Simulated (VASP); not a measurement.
# Si2Mo (I4/mmm) in VASP: notebook

The runs below take Si2Mo through single point, with PBE.

All numbers are computed with VASP 6.6.1; they aren't measurements. Logs are shortened: lines on timing, memory, paths and dates and some standing lists are left out, and cuts for length are marked.

### Step 1. The cell of the first run

The structure is tetragonal, space group I4/mmm (No. 139). The conventional cell has a = 3.211 Å, b = 3.211 Å, c = 7.887 Å, α = 90.00°, β = 90.00°, γ = 90.00°. Si (site symmetry 4mm) has 9 Si at 2.62 to 3.21 Å and 5 Mo at 2.62 to 2.63 Å within 3.5 Å. Mo (site symmetry 4/mmm) has 10 Si at 2.62 to 2.63 Å and 4 Mo at 3.21 Å within 3.5 Å.

### Step 2. Single point, PBE (13.55 Å³/atom)

INCAR reads:

```
PREC = Accurate
ENCUT = 520
EDIFF = 1E-6
ISMEAR = -1
SIGMA = 0.03
LREAL = False
LASPH = True
NELM = 100
ALGO = Normal
ISIF = 2
LWAVE = False
LCHARG = False
GGA = PE
NBANDS = 18
ISYM = 0
```

KPOINTS reads:

```
Automatic mesh
0
Gamma
  12 12 16
```

POSCAR reads:

```
Si2Mo
1.0
   -1.6053156537      1.6053156537      3.9435582355
    1.6053156537     -1.6053156537      3.9435582355
    1.6053156537      1.6053156537     -3.9435582355
Si Mo
2 1
Direct
    0.3330000000      0.3330000000      0.0000000000
    0.6670000000      0.6670000000      0.0000000000
    0.0000000000      0.0000000000      0.0000000000
```

Potentials or basis: VASP PAW PBE potentials, release 64 (Si, Mo_sv).

The run is started by

```bash
cat potpaw_PBE.64/Si/POTCAR potpaw_PBE.64/Mo_sv/POTCAR > POTCAR
mpirun -np 1 vasp_std > vasp.out
```

OUTCAR:

```text
PREC = Accurate
   ENCUT = 520
   EDIFF = 1E-6
   ISMEAR = -1
   LREAL = False
   LASPH = True
   NELM = 100
   ISIF = 2
   GGA = PE
   ISYM = 0

 ion  position               nearest neighbor table
   1  0.333  0.333  0.000-   2 2.62   2 2.62   2 2.62   2 2.62   3 2.62   3 2.62   3 2.62   3 2.62
                             3 2.63   2 2.63
   2  0.667  0.667  0.000-   1 2.62   1 2.62   1 2.62   1 2.62   3 2.62   3 2.62   3 2.62   3 2.62
                             3 2.63   1 2.63
   3  0.000  0.000  0.000-   2 2.62   2 2.62   2 2.62   1 2.62   1 2.62   1 2.62   2 2.62   1 2.62
                             1 2.63   2 2.63

IMPORTANT INFORMATION: All symmetrisations will be switched off!
NOSYMM: (Re-)initialisation of all symmetry stuff for point group C_1.

----------------------------------------------------------------------------------------

                                     Primitive cell

  volume of cell :      40.6508

  direct lattice vectors                    reciprocal lattice vectors
    -1.605315654  1.605315654  3.943558235     0.000000000  0.311465224  0.126789049
     1.605315654 -1.605315654  3.943558235     0.311465224  0.000000000  0.126789049
     1.605315654  1.605315654 -3.943558235     0.311465224  0.311465224  0.000000000

  length of vectors
     4.550354739  4.550354739  4.550354739     0.336282692  0.336282692  0.440478344

  position of ions in fractional coordinates (direct lattice)
     0.333000000  0.333000000  0.000000000
     0.667000000  0.667000000  0.000000000
     0.000000000  0.000000000  0.000000000

  ion indices of the primitive-cell ions
   primitive index   ion index
                 1           1
                 2           2
                 3           3

----------------------------------------------------------------------------------------

 KPOINTS: Automatic mesh

Automatic generation of k-mesh.
 Grid dimensions read from file:
 generate k-points for:   12   12   16

 Generating k-lattice:

  Cartesian coordinates                     Fractional coordinates (reciprocal lattice)
     0.000000000  0.025955435  0.010565754     0.083333333  0.000000000  0.000000000
     0.025955435  0.000000000  0.010565754     0.000000000  0.083333333  0.000000000
     0.019466577  0.019466577  0.000000000     0.000000000  0.000000000  0.062500000

  Length of vectors
     0.028023558  0.028023558  0.027529897

  Shift w.r.t. Gamma in fractional coordinates (k-lattice)
     0.000000000  0.000000000  0.000000000

 -----------------------------------------------------------------------------
|                                                                             |
|           W    W    AA    RRRRR   N    N  II  N    N   GGGG   !!!           |
|           W    W   A  A   R    R  NN   N  II  NN   N  G    G  !!!           |
|           W    W  A    A  R    R  N N  N  II  N N  N  G       !!!           |
|           W WW W  AAAAAA  RRRRR   N  N N  II  N  N N  G  GGG   !            |
|           WW  WW  A    A  R   R   N   NN  II  N   NN  G    G                |
|           W    W  A    A  R    R  N    N  II  N    N   GGGG   !!!           |
|                                                                             |
|     Your reciprocal lattice and k-lattice belong to different lattice       |
|     classes:                                                                |
|                                                                             |
|        The reciprocal lattice is body-centered tetragonal,                  |
|        whereas your k-lattice is base-centered monoclinic.                  |
|                                                                             |
|     Results are often still useful ...                                      |
|                                                                             |
 -----------------------------------------------------------------------------

 WARNING: IBZKPT: internal override: KBLOWUP is changed to .FALSE.
      ... skipping the blow-up phase ...

 Subroutine IBZKPT returns following result:
 ===========================================

 Found   1156 irreducible k-points:

 Following reciprocal coordinates:
            Coordinates               Weight
  0.000000  0.000000  0.000000      1.000000
  0.083333 -0.000000  0.000000      2.000000
  0.166667  0.000000  0.000000      2.000000
  0.250000  0.000000  0.000000      2.000000
  0.333333  0.000000  0.000000      2.000000
  0.416667 -0.000000  0.000000      2.000000
[... 16 lines left out ...]
  0.250000  0.166667  0.000000      2.000000
  0.333333  0.166667  0.000000      2.000000
 [... further k-points ...]
   k-points           NKPTS =   1156   k-points in BZ     NKDIM =   1156   number of bands    NBANDS=     18
   number of dos      NEDOS =    301   number of ions     NIONS =      3
   total plane-waves  NPLWV =  46656
   dimension x,y,z NGX =    36 NGY =   36 NGZ =   36
   dimension x,y,z NGXF=    72 NGYF=   72 NGZF=   72
   ions per type =               2   1
   NGX,Y,Z   is equivalent  to a cutoff of  13.15, 13.15, 13.15 a.u.
   NGXF,Y,Z  is equivalent  to a cutoff of  26.30, 26.30, 26.30 a.u.
 SYSTEM =  unknown system
   PREC   = accura    normal or accurate (medium, high low for compatibility)
   ISTART =      0    job   : 0-new  1-cont  2-samecut
   ICHARG =      2    charge: 1-file 2-atom 10-const
   ISPIN  =      1    spin polarized calculation?
   LNONCOLLINEAR =      F non collinear calculations
   LSORBIT =      F    spin-orbit coupling
   LASPH  =      T    aspherical Exc in radial PAW
   ENCUT  =  520.0 eV  38.22 Ry    6.18 a.u.   8.46  8.46  8.46*2*pi/ulx,y,z
   NELM   =    100;   NELMIN=  2; NELMDL= -5     # of ELM steps
   EDIFF  = 0.1E-05   stopping-criterion for ELM
   LREAL  =      F    real-space projection
   EDIFFG = 0.1E-04   stopping-criterion for IOM
   NSW    =      0    number of steps for IOM
   IBRION =     -1    ionic relax: 0-MD 1-quasi-New 2-CG
   NFREE  =      0    steps in history (QN), initial steepest desc. (CG)
   ISIF   =      2    stress and relaxation
   ISYM   =      0    0-nonsym 1-usesym 2-fastsym
   POTIM  = 0.5000    time-step for ionic-motion
   TEBEG  =    0.0;   TEEND  =   0.0 temperature during run
   PSTRESS=    0.0 pullay stress
   NELECT =      22.0000    total number of electrons
   NUPDOWN=      -1.0000    fix difference up-down
   EMIN   =  10.00;   EMAX   =-10.00  energy-range for DOS
   EFERMI =   0.00;   METHOD = LEGACY
   ISMEAR =    -1;   SIGMA  =   0.03  broadening in eV -4-tet -1-fermi 0-gaus
   EFERMI_NEDOS =   21; number of points for ismear=-14 and -15
   IALGO  =     38    algorithm
   IMIX   =      4    mixing-type and parameters
     AMIX     =   0.40;   BMIX     =  1.00
     AMIX_MAG =   1.60;   BMIX_MAG =  1.00
  volume/ion in A,a.u.               =      13.55        91.44
  Fermi-wavevector in a.u.,A,eV,Ry     =   1.334113  2.521108 24.216439  1.779858
  Thomas-Fermi vector in A             =   2.462920
   LORBIT       =      0    0 simple, 1 ext, 2 COOP (PROOUT), +10 PAW based schemes
   GGA     = PE    functional components
   LHFCALC =     F    Hartree Fock is set to
   AEXX    =    0.0000 exact exchange contribution
   IVDW    =     0    specifies the selected vdW correction
   LEPSILON=     F    determine dielectric tensor
   LRPA    =     F    only Hartree local field effects (RPA)
 non-spin polarized calculation
  energy-cutoff  :      520.00
  volume of cell :       40.65
 maximum number of plane-waves:      1134
 NGX is ok and might be reduce to    36

 number of electron      22.0000000 magnetization

 Free energy of the ion-electron system (eV)
  ---------------------------------------------------
  ext. energy  EPLUGINS =         0.00000000
  ---------------------------------------------------
  free energy    TOTEN  =       -23.25657659 eV

  energy without entropy =      -23.25584630  energy(sigma->0) =      -23.25621144

 E-fermi :  12.1486     XC(G=0): -12.3808

 val. band max:       12.1282666631   @ k =  -0.2500  -0.2500   0.1875
 cond. band min:      12.1591406689   @ k =   0.4167  -0.4167   0.3750
 fundamental gap:      0.0308740059
 Fermi energy:        12.1485664304

 k-point     1 :       0.0000    0.0000    0.0000
  band No.  band energies     occupation
      1     -48.6289      2.00000
      2     -22.7858      2.00000
      3     -22.6926      2.00000
      4     -22.6916      2.00000
      5      -1.2614      2.00000
      6       5.8434      2.00000
[... 10 lines left out ...]
     17      17.0853      0.00000
     18      17.0857      0.00000

 k-point     2 :       0.0833   -0.0000    0.0000
  band No.  band energies     occupation
      1     -48.6277      2.00000
      2     -22.7845      2.00000
      3     -22.7088      2.00000
      4     -22.6905      2.00000
      5      -1.1367      2.00000
      6       5.8457      2.00000
[... 10 lines left out ...]
     17      17.2161      0.00000
     18      17.8305      0.00000

 k-point     3 :       0.1667    0.0000    0.0000
  band No.  band energies     occupation
      1     -48.6245      2.00000
      2     -22.7811      2.00000
      3     -22.7543      2.00000
      4     -22.6863      2.00000
      5      -0.7688      2.00000
      6       5.7857      2.00000
[... 10 lines left out ...]
     17      17.9316      0.00000
     18      19.2977      0.00000

 k-point     4 :       0.2500    0.0000    0.0000
  band No.  band energies     occupation
      1     -48.6201      2.00000
      2     -22.8161      2.00000
      3     -22.7762      2.00000
      4     -22.6805      2.00000
      5      -0.1762      2.00000
      6       5.4237      2.00000
[... 375 lines left out ...]
      4     -22.7450      2.00000
      5      -0.1699      2.00000
      6       5.2422      2.00000
[... 10 lines left out ...]
     17      18.8310      0.00000
     18      19.9420      0.00000

 k-point    23 :       0.2500    0.1667    0.0000
  band No.  band energies     occupation
      1     -48.6158      2.00000
      2     -22.8088      2.00000
      3     -22.7729      2.00000
      4     -22.7408      2.00000
      5       0.4431      2.00000
      6       4.9609      2.00000
[... 10 lines left out ...]
     17      18.9455      0.00000
     18      20.5956      0.00000

 k-point    24 :       0.3333    0.1667    0.0000
  band No.  band energies     occupation
      1     -48.6114      2.00000
      2     -22.8686      2.00000
      3     -22.7674      2.00000
      4     -22.7342      2.00000
      5       1.2227      2.00000
      6       4.4582      2.00000
[... 10 lines left out ...]
     17      19.6060      0.00000
     18      20.5516      0.00000

 [... further k-points ...]

------------------------ aborting loop because EDIFF is reached ----------------------------------------

  FORCE on cell =-STRESS in cart. coord.  units (eV):
  Direction    XX          YY          ZZ          XY          YZ          ZX
  --------------------------------------------------------------------------------------
  -------------------------------------------------------------------------------------
  Total        0.1956275      0.1956277     -0.1856629      0.0024044     -0.0013764     -0.0013768
  in kB        7.7103014      7.7103104     -7.3175642      0.0947643     -0.0542482     -0.0542642
  external PRESSURE =       2.7010159 kB  Pullay stress =       0.0000000 kB

 VOLUME and BASIS-vectors are now :
 -----------------------------------------------------------------------------
  energy-cutoff  :      520.00
  volume of cell :       40.65
      direct lattice vectors                 reciprocal lattice vectors
    -1.605315654  1.605315654  3.943558235     0.000000000  0.311465224  0.126789049
     1.605315654 -1.605315654  3.943558235     0.311465224  0.000000000  0.126789049
     1.605315654  1.605315654 -3.943558235     0.311465224  0.311465224  0.000000000

 POSITION                                       TOTAL-FORCE (eV/Angst)
 -----------------------------------------------------------------------------------
      0.00000      0.00000      2.62641         0.000680      0.000680      0.294763
      0.00000      0.00000      5.26071        -0.000680     -0.000680     -0.294763
      0.00000      0.00000      0.00000         0.000000     -0.000000     -0.000000
 -----------------------------------------------------------------------------------
    total drift:                                0.000000     -0.000000     -0.000000

  FREE ENERGIE OF THE ION-ELECTRON SYSTEM (eV)
  ---------------------------------------------------
  free  energy   TOTEN  =       -23.2565765917 eV

  energy  without entropy=      -23.2558462975  energy(sigma->0) =      -23.25621144
```

Wall time 13 min (1 thread of AMD EPYC 9R14 (Zen 4), shared host); peak memory 0.82 GiB.

What came out:

* Free energy: -23.2566 eV
* Pressure: 0.3 GPa
* Largest force: 0.295 eV/Å
* Band gap on the k mesh: zero (bands 11 and 12 overlap by 1.00 eV)

Forces on the atoms (eV/Å):
```
Si   0.001  0.001  0.295
Si  -0.001 -0.001 -0.295
Mo   0.000  0.000  0.000
```

### Step 3. Single point, PBE (12.61 Å³/atom)

This run uses another cell than the first one, of 12.61 Å³/atom.

INCAR reads:

```
ALGO = Normal ; EDIFF = 1E-6
ENCUT = 520 ; GGA = PE
ISIF = 2 ; ISMEAR = -1
ISYM = 0 ; LASPH = T
LCHARG = T ; LELF = T
LREAL = F ; LVHAR = T
LWAVE = F ; NBANDS = 18
NELM = 100 ; PREC = Accurate
SIGMA = 0.03
```

KPOINTS reads:

```
k-points
0
Gamma
  12 12 16
```

POSCAR reads:

```
Si2Mo
1.0
   -1.5673377739      1.5673377739      3.8502632003
    1.5673377739     -1.5673377739      3.8502632003
    1.5673377739      1.5673377739     -3.8502632003
Si Mo
2 1
Direct
    0.3330000000      0.3330000000      0.0000000000
    0.6670000000      0.6670000000      0.0000000000
    0.0000000000      0.0000000000      0.0000000000
```

Potentials or basis: VASP PAW PBE potentials, release 64 (Si, Mo_sv).

The run is started by

```bash
cat potpaw_PBE.64/Si/POTCAR potpaw_PBE.64/Mo_sv/POTCAR > POTCAR
mpirun -np 1 vasp_std > vasp.out
```

Wall time 25 min (1 thread of AMD EPYC 7R13, shared host); peak memory 0.81 GiB.

Results (log left out):

- Free energy: -23.1062 eV
- Pressure: 17.9 GPa
- Largest force: 0.175 eV/Å
- Band gap on the k mesh: zero (bands 11 and 12 overlap by 1.03 eV)

Forces on the atoms (eV/Å):
```
Si   0.001  0.001  0.175
Si  -0.001 -0.001 -0.175
Mo   0.000  0.000  0.000
```

Stress tensor (GPa, compression positive):
```
17.61  0.03 -0.01
 0.03 17.61 -0.01
-0.01 -0.01 18.39
```

Levels at points of the mesh, in eV from the Fermi level:
```csv
k point,band 9,band 10,band 11,band 12,band 13,band 14
"(0.00, 0.00, 0.00)",-2.86,-2.86,0.42,2.86,3.46,3.80
"(0.50, 0.00, 0.00)",-2.86,-2.72,-0.62,2.47,3.11,4.39
"(0.00, 0.50, 0.00)",-2.86,-2.72,-0.62,2.47,3.11,4.39
"(0.50, 0.50, 0.00)",-4.76,-3.34,-1.15,2.53,2.99,3.24
"(0.00, 0.00, 0.50)",-4.76,-3.34,-1.15,2.53,2.99,3.24
"(0.50, 0.00, 0.50)",-2.86,-2.72,-0.62,2.47,3.11,4.39
"(0.00, 0.50, 0.50)",-2.86,-2.72,-0.62,2.47,3.11,4.39
"(0.50, 0.50, 0.50)",-0.66,-0.66,-0.54,-0.54,0.57,4.86
```

Caveat: the cell stands under pressure.

The gap in the log of VASP goes by the Fermi energy; the results here count the filled bands.